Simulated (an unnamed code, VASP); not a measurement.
# MoN2 in VASP and in the unnamed code

The input INCAR:

```
SYSTEM = MoN2
PREC = Accurate ; ENCUT = 520
EDIFF = 1E-7 ; ISMEAR = -1
SIGMA = 0.05 ; LREAL = .FALSE.
LASPH = .TRUE. ; NELM = 150
ALGO = Normal ; ISIF = 2
LWAVE = .FALSE. ; LCHARG = .FALSE.
LMAXMIX = 4 ; LDAU = .TRUE.
LDAUTYPE = 2 ; LDAUL = 2 -1
LDAUU = 4 0 ; LDAUJ = 0 0
LDAUPRINT = 1 ; GGA = PS
NBANDS = 33
```

KPOINTS

```
regular mesh
0
G
  6 6 10
  0 0 0
```

The input POSCAR:

```
MoN2
1.0
    4.3480530000      0.0000000000      0.0000000000
    0.0000000000      4.3480530000      0.0000000000
    0.0000000000      0.0000000000      2.7674600000
Mo N
2 4
Direct
    0.0000000000      0.0000000000      0.0000000000
    0.5000000000      0.5000000000      0.0000000000
    0.6116470000      0.8883530000      0.5000000000
    0.3883530000      0.1116470000      0.5000000000
    0.1116470000      0.6116470000      0.5000000000
    0.8883530000      0.3883530000      0.5000000000
```

Contents of input.yaml:

```yaml
crystal:
  lattice:
    - [4.348053, 0.0, 0.0]
    - [0.0, 4.348053, 0.0]
    - [0.0, 0.0, 2.76746]
  atoms:
    - { symbol: Mo, position: [0.0, 0.0, 0.0] }
    - { symbol: Mo, position: [0.5, 0.5, 0.0] }
    - { symbol: "N", position: [0.611647, 0.888353, 0.5] }
    - { symbol: "N", position: [0.388353, 0.111647, 0.5] }
    - { symbol: "N", position: [0.111647, 0.611647, 0.5] }
    - { symbol: "N", position: [0.888353, 0.388353, 0.5] }
hamiltonian:
  xc: pbesol
  pseudopotentials: { kind: paw }
  hubbard: { sites: [{ species: Mo, l: d, u_eff: 4.0 }] }
kpoints:
  mp_grid: { grid: [6, 6, 10] }
  band_path:
    path:
      - [[0.0, 0.0, 0.0], [0.0, 0.5, 0.0], [0.5, 0.5, 0.0], [0.0, 0.0, 0.0], [0.0, 0.0, 0.5], [0.0, 0.5, 0.5], [0.5, 0.5, 0.5], [0.0, 0.0, 0.5]]
      - [[0.0, 0.5, 0.0], [0.0, 0.5, 0.5]]
      - [[0.5, 0.5, 0.0], [0.5, 0.5, 0.5]]
    npoints: 14
scf:
  occupations: { method: fermi_dirac, width: 0.05 }
  n_extra_bands: 15
output:
  forces: true
  stress: true
  eigenvalues: true
  fatbands: true
```

Alike in both runs: functional PBEsol; k mesh 6 × 6 × 10; occupations fermi-dirac, width 0.05 eV; no spin polarisation; Hubbard terms Mo d U = 4.0 eV.

|  | VASP | unnamed code |
| --- | --- | --- |
| version | VASP 6.6.1 | unnamed code |
| potentials or method | VASP PAW PBE potentials, release 64 (Mo_sv, N) | unnamed-code PAW |
| plane-wave cutoff (eV) | 520 | 420 |
| valence electrons in the cell | 48 | 48 |
| task | single point | band structure |

|  | VASP | unnamed code | unnamed code less VASP |
| --- | --- | --- | --- |
| gap on the k mesh at the Fermi level (eV) | none | none | - |
| pressure (GPa) | -7.1 | -11.5 | -4.44 |
| traceless stress, the component that is largest in VASP (GPa) | 1.10 | 0.25 | -0.856 |
| rms of the force components (eV/Å) | 0.061 | 0.083 | +0.0227 |

VASP's potentials were made for PBE, not for PBEsol. The programs project onto different local orbitals, so the same U acts differently, and such runs can settle in different states. Atom by atom the forces differ by 0.144 eV/Å (rms over components). A gap of «none» marks a metal or a gap that the smearing closes.

Run times:

- unnamed code: 11 s of wall time on 2 threads of an Arm Neoverse V1, started by `dft run input.yaml --threads 2 --pin off --max-ram 5632MiB --backend cpu --events-out ev --progress --plain --runs-dir out`.

Each run was timed once on a host shared with other jobs, which can slow it. A run may also have computed things that aren't shown. The unnamed code was a development build.
